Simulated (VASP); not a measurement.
PbF2, 3 atoms in the cell. Symmetry: Fm-3m, No. 225, cubic system. The conventional cell has a = 5.892 Å, b = 5.892 Å, c = 5.892 Å, α = 90.00°, β = 90.00°, γ = 90.00°. Pb (site symmetry m-3m) has 8 F at 2.55 Å within 3.4 Å. F (site symmetry -43m) has 4 Pb at 2.55 Å and 6 F at 2.95 Å within 3.4 Å. 

```yaml
Program: VASP 6.6.1
Task: single point
Functional: PBE
Potentials_or_basis: VASP PAW PBE potentials, release 64 (Pb_d, F)
Cutoff: 520 eV
k_mesh: 4 × 4 × 4
Occupations: gaussian, width 0.01 eV
Spin: no spin polarisation
Dipole_correction: no
Further_INCAR_settings: ALGO = Normal; EDIFF = 1e-07; NBANDS = 21
```

Potentials or basis: VASP PAW PBE potentials, release 64 (Pb_d, F).

The run is started by

```sh
$ cat potpaw_PBE.64/Pb_d/POTCAR potpaw_PBE.64/F/POTCAR > POTCAR
$ mpirun -np 1 vasp_std > vasp.out
```

Hardware: 1 thread of AMD EPYC 7R43 64-Core Processor (Zen 3) (shared host).

**Question.** How long does it take, and how much memory?

**Answer.** Wall time 22 s on 1 thread of AMD EPYC 7R43 64-Core Processor (Zen 3) (shared host), peak memory 0.13 GiB. Counts: scf iterations 14, k points 8.
